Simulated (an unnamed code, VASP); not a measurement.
## Two plane-wave programs on GeCl2

```
CELL_PARAMETERS angstrom
0.00000 3.31416 3.31416
3.31416 0.00000 3.31416
3.31416 3.31416 0.00000
ATOMIC_POSITIONS crystal
Ge 0.00000 0.00000 0.00000
Cl 0.25000 0.25000 0.25000
Cl 0.75000 0.75000 0.75000
```

Change from the starting cell: species swapped into the PrO2 type (Fm-3m, No. 225).

Alike in both runs: functional PBE; k mesh 6 × 6 × 6; occupations gaussian, width 0.1 eV; no spin polarisation.

The unnamed code relaxed the structure, and its values are those at the end. VASP's run is a single point on that final structure, the one shown.

|  | VASP | unnamed code |
| --- | --- | --- |
| version | VASP 6.6.1 | unnamed code |
| potentials or method | VASP PAW PBE potentials, release 64 (Ge_d, Cl) | scalar-relativistic, plane waves, PAW |
| plane-wave cutoff (eV) | 520 | 420 |
| valence electrons in the cell | 28 | 28 |

|  | VASP | unnamed code | unnamed code less VASP |
| --- | --- | --- | --- |
| gap on the k mesh at the Fermi level (eV) | 2.68 | 2.68 | -0.004 |
| least direct gap on the mesh (eV) | 3.07 | 3.07 | -0.001 |
| pressure (GPa) | -0.3 | -0.2 | +0.12 |

Cost of the runs:

|  | unnamed code | VASP |
| --- | --- | --- |
| wall time | 1.8 s | not given |
| run on | 1 thread | 1 core |
| processor | AMD EPYC 9R45 (Zen 5) | Intel Xeon Platinum 8488C (Sapphire Rapids) |
| launch command | `dft run input.yaml --threads 1 --pin off --max-ram 2048MiB --backend cpu --events-out ev --progress --plain --runs-dir out` | `mpirun -np 1 vasp_std > vasp.out` |

Each run was timed once on a host shared with other jobs, which can slow it. The unnamed code's time covers its whole relaxation, of 3 steps. The unnamed code was a development build. These times show the scale of the cost.
